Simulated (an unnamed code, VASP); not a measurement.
**BP in VASP and in the unnamed code**

Contents of INCAR:

```
SYSTEM = BP
PREC = Accurate
ENCUT = 520
EDIFF = 1E-6
ISMEAR = -1
SIGMA = 0.02
LREAL = .False.
LASPH = .True.
NELM = 60
ALGO = Normal
ISIF = 2
LWAVE = .False.
LCHARG = .True.
GGA = PE
LELF = .True.
LVHAR = .True.
NBANDS = 11
```

Contents of KPOINTS:

```
regular mesh
0
Gamma
  10 10 10
  0 0 0
```

POSCAR

```
BP
1.0
   -0.0226831568      2.2683156780      2.2683156780
    2.2683156780     -0.0226831568      2.2683156780
    2.2456325213      2.2456325213      0.0000000000
B P
1 1
Direct
   -0.0007706352     -0.0007706352      0.0007706352
    0.2507706352      0.2507706352      0.2492293648
```

Input for the unnamed code:

```yaml
crystal:
  lattice:
    - [-0.0226831568, 2.268315678, 2.268315678]
    - [2.268315678, -0.0226831568, 2.268315678]
    - [2.2456325213, 2.2456325213, 0.0]
  atoms:
    - { symbol: B, position: [-0.0007706352, -0.0007706352, 0.0007706352] }
    - { symbol: P, position: [0.2507706352, 0.2507706352, 0.2492293648] }
kpoints:
  mp_grid: { grid: [10, 10, 10] }
  band_path:
    path:
      - [0.0, 0.0, 0.0]
      - [-0.5, -0.5, 0.0]
      - [-0.375, -0.375, 0.25]
      - [-0.375, 0.0, 0.375]
      - [0.0, 0.0, 0.5]
      - [-0.5, -0.25, 0.25]
      - [0.427083, 0.427083, 0.0]
    npoints: 1
hamiltonian:
  xc: pbe
scf:
  occupations: { method: fermi_dirac, width: 0.02 }
  n_extra_bands: 4
output:
  forces: true
  stress: true
  eigenvalues: true
  write_density: true
  write_potential: true
  elf: true
  volumetric_format: npy
```

Change from the starting cell: shear_xy strain -2.0%.

Alike in both runs: task single point; functional PBE; k mesh 10 × 10 × 10; occupations fermi-dirac, width 0.02 eV; no spin polarisation.

```csv
,VASP,unnamed code
version,VASP 6.6.1,unnamed code
potentials or method,"VASP PAW PBE potentials, release 64 (B, P)","plane waves, PAW"
plane-wave cutoff (eV),520,420
valence electrons in the cell,8,8
```

```csv
,VASP,unnamed code,unnamed code less VASP
gap on the k mesh at the Fermi level (eV),1.12,1.13,+0.005
pressure (GPa),1.1,1.3,+0.23
"traceless stress, the component that is largest in VASP (GPa)",3.79,3.78,-0.007
rms of the force components (eV/Å),0.008,0.008,+0.0006
```

Atom by atom the forces differ by 0.001 eV/Å (rms over components). With one functional, cell and mesh, what is left measures potentials, basis and numerics.

Time and hardware:

- unnamed code: 2.8 s of wall time on 2 threads (processor not recorded), started by `dft run input.yaml --threads 2 --pin off --max-ram 2211MiB --backend cpu --events-out ev --progress --plain --runs-dir out`.

Each time is that of a single run on a host shared with other jobs, which can slow it. A time includes anything else that the run computed. The unnamed code was a development build. These times show the scale of the cost.
